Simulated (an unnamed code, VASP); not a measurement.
CaGe4N: VASP beside the unnamed code

The input INCAR:

```
PREC = Accurate ; ENCUT = 600
EDIFF = 1E-6 ; ISMEAR = 0
SIGMA = 0.1 ; LREAL = False
LASPH = True ; NELM = 100
ALGO = Normal ; ISIF = 3
LWAVE = False ; LCHARG = False
GGA = PE ; IBRION = 2
NSW = 90 ; EDIFFG = -0.04
```

KPOINTS

```
Automatic mesh
0
Gamma
  6 6 2
```

Contents of POSCAR:

```
CaGe4N
1.0
    4.0693000000      0.0000000000      0.0000000000
   -2.0346500000      3.5241171800      0.0000000000
    0.0000000000      0.0000000000      7.9884069100
Ca Ge N
1 4 1
Direct
    0.0000000000      0.0000000000      0.0000000000
    0.3333333300      0.6666666700      0.0000000000
    0.6666666700      0.3333333300      0.0000000000
    0.3333333300      0.6666666700      0.5000000000
    0.6666666700      0.3333333300      0.5000000000
    0.0000000000      0.0000000000      0.5000000000
```

Input for the unnamed code:

```yaml
crystal:
  lattice:
    - [4.0693, 0.0, 0.0]
    - [-2.03465, 3.52411718, 0.0]
    - [0.0, 0.0, 7.98840691]
  atoms:
    - { symbol: Ca, position: [0.0, 0.0, 0.0] }
    - { symbol: Ge, position: [0.33333333, 0.66666667, 0.0] }
    - { symbol: Ge, position: [0.66666667, 0.33333333, 0.0] }
    - { symbol: Ge, position: [0.33333333, 0.66666667, 0.5] }
    - { symbol: Ge, position: [0.66666667, 0.33333333, 0.5] }
    - { symbol: "N", position: [0.0, 0.0, 0.5] }
basis:
  ecutwfc: 420
kpoints:
  mp_grid: { grid: [6, 6, 2] }
hamiltonian:
  xc: pbe
scf:
  occupations: { method: gaussian, width: 0.1 }
  lower_state_search: "off"
output:
  forces: true
  stress: true
  eigenvalues: true
relax:
  adjacent_minimum: "off"
  f_tol: 0.04
  max_steps: 70
  cell: { stress_tol: 0.4 }
```

Alike in both runs: task relaxation of cell and atoms; functional PBE; k mesh 6 × 6 × 2; occupations gaussian, width 0.1 eV; no spin polarisation.

|  | VASP | unnamed code |
| --- | --- | --- |
| version | VASP 6.6.1 | unnamed code |
| potentials or method | VASP PAW PBE potentials, release 64 (Ca_sv, Ge_d, N) | scalar-relativistic, plane waves, PAW |
| plane-wave cutoff (eV) | 600 | 420 |
| valence electrons in the cell | 71 | 71 |

```tsv
	VASP	unnamed code	unnamed code less VASP
gap on the k mesh at the Fermi level, each at its own relaxed structure (eV)	none	none	-
relaxed volume (Å³/atom)	19.22	19.43	+0.212
relaxed length of the cell vector where the two differ most in proportion (Å)	5.202	5.236	+0.0343
```

A gap of «none» marks a metal or a gap that the smearing closes.

The k mesh is coarse, so the values compare programs but aren't converged.

How long it took:

|  | VASP | unnamed code |
| --- | --- | --- |
| wall time | not given | 165 s |
| run on | 1 core | 1 thread |
| processor | virtual AMD Turin | Intel Xeon at 2.5 GHz (Skylake/Cascade Lake) |
| launch command | `mpirun -np 1 vasp_std > vasp.out` | `dft run input.yaml --threads 1 --pin off --max-ram 2560MiB --backend cpu --events-out ev --progress --plain --runs-dir out` |

Each time is that of a single run on a host shared with other jobs, which can slow it. The unnamed code's time covers its whole relaxation, of 19 steps. The unnamed code was a development build.
